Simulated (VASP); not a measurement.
# BaTiO3 in VASP: notebook

The runs below take BaTiO3 through single point, with PBE+D3(BJ).

All numbers are computed with VASP 6.6.1; they aren't measurements. Logs are shortened: lines on timing, memory, paths and dates and some standing lists are left out, and cuts for length are marked.

### 1 The cell of the first run

The cell holds a slab with vacuum, 15 atoms: a = 5.654 Å, b = 5.654 Å, c = 18.706 Å, α = 90.00°, β = 90.00°, γ = 120.00°.

### 2 Single point, PBE+D3(BJ)

Input file INCAR:

```
SYSTEM = BaTiO3
ALGO = Normal ; EDIFF = 1E-7
ENCUT = 520 ; GGA = PE
ISIF = 2 ; ISMEAR = -1
IVDW = 12 ; LASPH = .True.
LCHARG = .True. ; LELF = .True.
LREAL = Auto ; LVHAR = .True.
LWAVE = .False. ; NBANDS = 73
NELM = 80 ; PREC = Accurate
SIGMA = 0.05
```

Input file KPOINTS:

```
k-points
0
Gamma
  2 2 1
  0 0 0
```

Input file POSCAR:

```
BaTiO3
1.0
    5.6539850000      0.0000000000      0.0000000000
   -2.8269920000      4.8964950000      0.0000000000
    0.0000000000      0.0000000000     18.7059040000
Ba Ti O
3 3 9
Direct
    0.0000000000      0.0000000000      0.0534590576
    0.6380052375      0.3232312093      0.1590674260
    0.3119007834      0.6059027937      0.2952009162
    0.3333302110      0.6666605398      0.1106602493
    0.0343145963      0.0123149314      0.2335840064
    0.6404087477      0.2593079335      0.3491517972
    0.4972025029      0.9944051817      0.0585537058
    0.0056130336      0.5028086417      0.0585537058
    0.4972132058      0.5028086417      0.0585537058
    0.1887895479      0.3300728378      0.1879139335
    0.7052481751      0.8392533843      0.1862727404
    0.1856850971      0.8475654524      0.1909878293
    0.7596564675      0.5838666230      0.3176376827
    0.2752603022      0.0488921157      0.3276559101
    0.8549774394      0.1429185570      0.3068229154
```

Potentials or basis: VASP PAW PBE potentials, release 64 (Ba_sv, Ti_sv, O).

Started as:

```
$ cat potpaw_PBE.64/Ba_sv/POTCAR potpaw_PBE.64/Ti_sv/POTCAR potpaw_PBE.64/O/POTCAR > POTCAR
$ mpirun -np 1 vasp_std > vasp.out
```

OUTCAR:

```text
SYSTEM = BaTiO3
   EDIFF = 1E-7
   ENCUT = 520
   GGA = PE
   ISIF = 2
   ISMEAR = -1
   IVDW = 12
   LASPH = .True.
   LREAL = Auto
   NELM = 80
   PREC = Accurate
 IVDW          = 12

 ion  position               nearest neighbor table
   1  0.000  0.000  0.053-   9 2.83   8 2.83   7 2.83   7 2.83   8 2.83   9 2.83  11 2.87  10 2.99
                            12 3.06   5 3.37   4 3.44   4 3.44   4 3.44   2 3.70   2 3.86   2 3.90
   2  0.638  0.323  0.159-   9 2.45   7 2.48   8 2.60  10 2.62  12 2.69  11 2.79  11 2.99  12 3.09
                            10 3.14  13 3.23   5 3.27   4 3.30   4 3.34   4 3.52   6 3.57   5 3.66
   3  0.312  0.606  0.295-  10 2.42  15 2.61  13 2.63  12 2.67  14 2.68  11 2.81  15 3.06  13 3.09
                            14 3.11   5 3.13   6 3.35   6 3.44   6 3.46   4 3.47   5 3.56   5 3.73
   4  0.333  0.667  0.111-   8 1.88   9 1.88   7 1.88  10 2.20  12 2.20  11 2.31   2 3.30   2 3.34
                             1 3.44   1 3.44   1 3.44   3 3.47   2 3.52
   5  0.034  0.012  0.234-  12 1.74  10 1.78  11 1.84  15 2.05  14 2.17   3 3.13   2 3.27   1 3.37
                             3 3.56   2 3.66   3 3.73   2 3.74
   6  0.640  0.259  0.349-  13 1.71  15 1.82  14 1.84   3 3.35   3 3.44   3 3.46   2 3.57
   7  0.497  0.994  0.059-   4 1.88   2 2.48   1 2.83   1 2.83
   8  0.006  0.503  0.059-   4 1.88   2 2.60   1 2.83   1 2.83
   9  0.497  0.503  0.059-   4 1.88   2 2.45   1 2.83   1 2.83
  10  0.189  0.330  0.188-   5 1.78   4 2.20   3 2.42   2 2.62   1 2.99   2 3.14
  11  0.705  0.839  0.186-   5 1.84   4 2.31   2 2.79   3 2.81   1 2.87   2 2.99
  12  0.186  0.848  0.191-   5 1.74   4 2.20   3 2.67   2 2.69   1 3.06   2 3.09
  13  0.760  0.584  0.318-   6 1.71   3 2.63   3 3.09   2 3.23
  14  0.275  0.049  0.328-   6 1.84   5 2.17   3 2.68   3 3.11
  15  0.855  0.143  0.307-   6 1.82   5 2.05   3 2.61   3 3.06

  LATTYP: Found a hexagonal cell.
 ALAT       =     5.6539850000
 C/A-ratio  =     3.3084459899

  Lattice vectors:

 A1 = (   5.6539850000,   0.0000000000,   0.0000000000)
 A2 = (  -2.8269920000,   4.8964950000,   0.0000000000)
 A3 = (   0.0000000000,   0.0000000000,  18.7059040000)

Analysis of symmetry for initial positions (statically):
=====================================================================
 Subroutine PRICEL returns:
 Original cell was already a primitive cell.

 Routine SETGRP: Setting up the symmetry group for a
 hexagonal supercell.

 Subroutine GETGRP returns: Found  1 space group operations
 (whereof  1 operations were pure point group operations)
 out of a pool of 24 trial point group operations.

The static configuration has the point symmetry C_1 .

Analysis of symmetry for dynamics (positions and initial velocities):
=====================================================================
 Subroutine PRICEL returns:
 Original cell was already a primitive cell.

 Routine SETGRP: Setting up the symmetry group for a
 hexagonal supercell.

 Subroutine GETGRP returns: Found  1 space group operations
 (whereof  1 operations were pure point group operations)
 out of a pool of 24 trial point group operations.

The dynamic configuration has the point symmetry C_1 .

 Subroutine INISYM returns: Found  1 space group operations
 (whereof  1 operations are pure point group operations),
 and found     1 'primitive' translations

----------------------------------------------------------------------------------------

                                     Primitive cell

  volume of cell :     517.8675

  direct lattice vectors                    reciprocal lattice vectors
     5.653985000  0.000000000  0.000000000     0.176866405  0.102113841  0.000000000
    -2.826992000  4.896495000  0.000000000     0.000000000  0.204227718  0.000000000
     0.000000000  0.000000000 18.705904000     0.000000000  0.000000000  0.053459058

  length of vectors
     5.653985000  5.653985060 18.705904000     0.204227720  0.204227718  0.053459058

  position of ions in fractional coordinates (direct lattice)
     0.000000000  0.000000000  0.053459058
     0.638005238  0.323231209  0.159067426
     0.311900783  0.605902794  0.295200916
     0.333330211  0.666660540  0.110660249
     0.034314596  0.012314931  0.233584006
     0.640408748  0.259307933  0.349151797
     0.497202503  0.994405182  0.058553706
[... 38 lines left out ...]
     0.088433202  0.051056920  0.000000000     0.500000000 -0.000000000  0.000000000
     0.000000000  0.102113859  0.000000000     0.000000000  0.500000000  0.000000000
     0.000000000  0.000000000  0.053459058     0.000000000  0.000000000  1.000000000

  Length of vectors
     0.102113860  0.102113859  0.053459058

  Shift w.r.t. Gamma in fractional coordinates (k-lattice)
     0.000000000  0.000000000  0.000000000

 Subroutine IBZKPT returns following result:
 ===========================================

 Found      4 irreducible k-points:

 Following reciprocal coordinates:
            Coordinates               Weight
  0.000000  0.000000  0.000000      1.000000
  0.500000  0.000000  0.000000      1.000000
  0.000000  0.500000  0.000000      1.000000
  0.500000  0.500000  0.000000      1.000000
   k-points           NKPTS =      4   k-points in BZ     NKDIM =      4   number of bands    NBANDS=     73
   number of dos      NEDOS =    301   number of ions     NIONS =     15
   total plane-waves  NPLWV = 246960
   dimension x,y,z NGX =    42 NGY =   42 NGZ =  140
   dimension x,y,z NGXF=    84 NGYF=   84 NGZF=  280
   ions per type =               3   3   9
   NGX,Y,Z   is equivalent  to a cutoff of  12.35, 12.35, 12.44 a.u.
   NGXF,Y,Z  is equivalent  to a cutoff of  24.70, 24.70, 24.88 a.u.
 SYSTEM =  BaTiO3
   PREC   = accura    normal or accurate (medium, high low for compatibility)
   ISTART =      0    job   : 0-new  1-cont  2-samecut
   ICHARG =      2    charge: 1-file 2-atom 10-const
   ISPIN  =      1    spin polarized calculation?
   LNONCOLLINEAR =      F non collinear calculations
   LSORBIT =      F    spin-orbit coupling
   LASPH  =      T    aspherical Exc in radial PAW
   ENCUT  =  520.0 eV  38.22 Ry    6.18 a.u.  10.51 10.51 34.78*2*pi/ulx,y,z
   NELM   =     80;   NELMIN=  2; NELMDL= -5     # of ELM steps
   EDIFF  = 0.1E-06   stopping-criterion for ELM
   LREAL  =      T    real-space projection
   EDIFFG = 0.1E-05   stopping-criterion for IOM
   NSW    =      0    number of steps for IOM
   IBRION =     -1    ionic relax: 0-MD 1-quasi-New 2-CG
   NFREE  =      0    steps in history (QN), initial steepest desc. (CG)
   ISIF   =      2    stress and relaxation
   ISYM   =      2    0-nonsym 1-usesym 2-fastsym
   POTIM  = 0.5000    time-step for ionic-motion
   TEBEG  =    0.0;   TEEND  =   0.0 temperature during run
   PSTRESS=    0.0 pullay stress
   NELECT =     120.0000    total number of electrons
   NUPDOWN=      -1.0000    fix difference up-down
   EMIN   =  10.00;   EMAX   =-10.00  energy-range for DOS
   EFERMI =   0.00;   METHOD = LEGACY
   ISMEAR =    -1;   SIGMA  =   0.05  broadening in eV -4-tet -1-fermi 0-gaus
   EFERMI_NEDOS =   21; number of points for ismear=-14 and -15
   IALGO  =     38    algorithm
   IMIX   =      4    mixing-type and parameters
     AMIX     =   0.40;   BMIX     =  1.00
     AMIX_MAG =   1.60;   BMIX_MAG =  1.00
  volume/ion in A,a.u.               =      34.52       232.98
  Fermi-wavevector in a.u.,A,eV,Ry     =   1.005532  1.900179 13.756764  1.011094
  Thomas-Fermi vector in A             =   2.138217
   LORBIT       =      0    0 simple, 1 ext, 2 COOP (PROOUT), +10 PAW based schemes
   GGA     = PE    functional components
   LHFCALC =     F    Hartree Fock is set to
   AEXX    =    0.0000 exact exchange contribution
   IVDW    =    12    specifies the selected vdW correction
   LEPSILON=     F    determine dielectric tensor
   LRPA    =     F    only Hartree local field effects (RPA)
 non-spin polarized calculation
  energy-cutoff  :      520.00
  volume of cell :      517.87
 maximum number of plane-waves:     14049
   NGX = 21   NGY = 21   NGZ = 69

 number of electron     120.0000001 magnetization

 Free energy of the ion-electron system (eV)
  ---------------------------------------------------
  ext. energy  EPLUGINS =         0.00000000
  ---------------------------------------------------
  free energy    TOTEN  =      -112.96542882 eV

  energy without entropy =     -112.91031897  energy(sigma->0) =     -112.93787390

 E-fermi :  -0.6369     XC(G=0):  -5.0678

 val. band max:       -0.6488872801   @ k =   0.0000   0.0000   0.0000
 cond. band min:      -0.2975311385   @ k =   0.5000   0.5000   0.0000
 fundamental gap:      0.3513561415
 Fermi energy:        -0.6369121359

 k-point     1 :       0.0000    0.0000    0.0000
  band No.  band energies     occupation
      1     -58.3928      2.00000
      2     -57.6910      2.00000
      3     -56.5014      2.00000
      4     -34.9149      2.00000
      5     -34.7835      2.00000
      6     -34.7271      2.00000
[... 289 lines left out ...]
     71       3.1666      0.00000
     72       3.2174      0.00000
 [bands above 72 left out]

------------------------ aborting loop because EDIFF is reached ----------------------------------------

 Edisp (eV)   -2.59974

 E8    (eV) :    -1.2169

  FORCE on cell =-STRESS in cart. coord.  units (eV):
  Direction    XX          YY          ZZ          XY          YZ          ZX
  --------------------------------------------------------------------------------------
  -------------------------------------------------------------------------------------
  Total       7.23669    13.84368     6.10725    -2.41660     2.87650    -2.37156
  in kB      22.38885    42.82955    18.89460    -7.47646     8.89931    -7.33713
  external pressure =       28.04 kB  Pullay stress =        0.00 kB

 VOLUME and BASIS-vectors are now :
 -----------------------------------------------------------------------------
  energy-cutoff  :      520.00
  volume of cell :      517.87
      direct lattice vectors                 reciprocal lattice vectors
     5.653985000  0.000000000  0.000000000     0.176866405  0.102113841  0.000000000
    -2.826992000  4.896495000  0.000000000     0.000000000  0.204227718  0.000000000
     0.000000000  0.000000000 18.705904000     0.000000000  0.000000000  0.053459058

 POSITION                                       TOTAL-FORCE (eV/Angst)
 -----------------------------------------------------------------------------------
      0.00000      0.00000      1.00000        -0.237576     -0.144151     -1.517853
      2.69350      1.58270      2.97550         2.015700      0.597161      0.164627
      0.05060      2.96680      5.52200         0.077840      1.680234      0.911895
      0.00000      3.26430      2.07000        -0.040504      0.226705     -4.245062
      0.15920      0.06030      4.36940        -2.719537     -2.074253      1.204337
      2.88780      1.26970      6.53120         0.064977     -0.989659     -0.482868
     -0.00000      4.86910      1.09530        -0.029341     -1.631531      1.135703
     -1.38970      2.46200      1.09530         1.313874      0.753955      1.552945
      1.38980      2.46200      1.09530        -1.390797      0.741636      0.943799
      0.13430      1.61620      3.51510        -0.192973      0.561425     -0.785361
      1.61490      4.10940      3.48440        -0.232281     -0.033472      0.142360
     -1.34620      4.15010      3.57260         1.723975     -1.374025     -0.803942
      2.64450      2.85890      5.94170         0.234724      0.089961      0.185677
      1.41810      0.23940      6.12910         1.089917      1.409960      0.088232
      4.43000      0.69980      5.73940        -1.677995      0.186054      1.505511
 -----------------------------------------------------------------------------------
    total drift:                                0.008835      0.007323      0.010462

  FREE ENERGIE OF THE ION-ELECTRON SYSTEM (eV)
  ---------------------------------------------------
  free  energy   TOTEN  =      -115.5651685650 eV

  energy  without entropy=     -115.5100587166  energy(sigma->0) =     -115.53761364
```

It took 5 min on 1 thread of Intel Xeon 6975P-C (Granite Rapids), shared host; peak memory 0.57 GiB.

What came out:

* Free energy: -115.5652 eV
* Largest force: 4.251 eV/Å
* Dispersion energy per atom: -0.173 eV

Forces on the atoms (eV/Å):
```
Ba  -0.238 -0.144 -1.518
Ba   2.016  0.597  0.165
Ba   0.078  1.680  0.912
Ti  -0.041  0.227 -4.245
Ti  -2.720 -2.074  1.204
Ti   0.065 -0.990 -0.483
O   -0.029 -1.632  1.136
O    1.314  0.754  1.553
O   -1.391  0.742  0.944
O   -0.193  0.561 -0.785
O   -0.232 -0.033  0.142
O    1.724 -1.374 -0.804
O    0.235  0.090  0.186
O    1.090  1.410  0.088
O   -1.678  0.186  1.506
```

Caveat: the k points lie up to 0.64 Å⁻¹ apart; spin-orbit coupling is left out, which moves the levels of the heavy elements; semilocal functionals often make such compounds metallic where correlation or magnetic order opens a gap, which also shifts bond lengths.

### 3 Single point, PBE+D3(BJ)

Input file INCAR:

```
SYSTEM = BaTiO3
  ALGO = Normal
  EDIFF = 1E-6
  ENCUT = 520
  GGA = PE
  ISIF = 2
  ISMEAR = -1
  IVDW = 12
  LASPH = .TRUE.
  LCHARG = .FALSE.
  LREAL = Auto
  LWAVE = .FALSE.
  NBANDS = 73
  NELM = 100
  PREC = Accurate
  SIGMA = 0.05
```

Input file KPOINTS:

```
k-points
0
G
  2 2 1
  0 0 0
```

Input file POSCAR:

```
BaTiO3
1.0
    5.6539850000      0.0000000000      0.0000000000
   -2.8269920000      4.8964950000      0.0000000000
    0.0000000000      0.0000000000     18.7059040000
Ba Ti O
3 3 9
Direct
    0.0000000000      0.0000000000      0.0534590576
    0.6558497879      0.3234762825      0.1558384989
    0.3201528516      0.6221593201      0.3014182046
    0.3333302110      0.6666605398      0.1106602493
   -0.0537409955     -0.0776269556      0.2471519152
    0.6575331473      0.2969879475      0.3575127938
    0.4972025029      0.9944051817      0.0585537058
    0.0056130336      0.5028086417      0.0585537058
    0.4972132058      0.5028086417      0.0585537058
    0.1113540704      0.2510775565      0.1970019733
    0.6182221269      0.7795984679      0.1893680199
    0.1042352625      0.7533960517      0.1964566909
    0.8334397255      0.6483413135      0.3301364104
    0.3085249596      0.1284388118      0.3248011965
    0.7805763663      0.0762177844      0.3330499290
```

Potentials or basis: VASP PAW PBE potentials, release 64 (Ba_sv, Ti_sv, O).

Started as:

```
$ cat potpaw_PBE.64/Ba_sv/POTCAR potpaw_PBE.64/Ti_sv/POTCAR potpaw_PBE.64/O/POTCAR > POTCAR
$ mpirun -np 1 vasp_std > vasp.out
```

Wall time 4.1 min (1 thread of Intel Xeon 6975P-C (Granite Rapids), shared host); peak memory 0.57 GiB.

The run converged. Its results:

```yaml
Free_energy: -115.8780 eV
Largest_force: 3.823 eV/Å
Band_gap_on_the_k_mesh: 0.04 eV, direct
Dispersion_energy_per_atom: -0.170 eV
```

Forces on the atoms (eV/Å):
```
Ba  -0.086 -0.046 -1.020
Ba  -0.040 -0.690  1.188
Ba  -0.787 -0.601  0.072
Ti  -0.096  0.117 -3.820
Ti   0.591  1.883 -2.518
Ti  -1.674 -1.275 -0.452
O   -0.122 -2.097  1.162
O    1.190  0.514  1.061
O   -1.582  0.609  0.979
O    0.183 -0.727  0.649
O    1.064  0.513  1.599
O   -0.263  1.071  0.550
O    0.226 -1.270  0.109
O    1.414  0.875  0.620
O   -0.017  1.125 -0.179
```

Levels at points of the mesh, in eV from the valence-band top:
```
           k point  band 58  band 59  band 60  band 61  band 62  band 63
(0.00, 0.00, 0.00)    -0.21    -0.09     0.00     0.04     1.50     1.84
(0.50, 0.00, 0.00)    -0.51    -0.26    -0.20     0.34     1.44     1.93
(0.00, 0.50, 0.00)    -0.52    -0.16    -0.11     0.36     1.47     1.87
(0.50, 0.50, 0.00)    -0.51    -0.19    -0.17     0.36     1.57     1.80
```

Caveat: the k points lie up to 0.64 Å⁻¹ apart; spin-orbit coupling is left out, which moves the levels of the heavy elements.

[end of part 1 of 2]
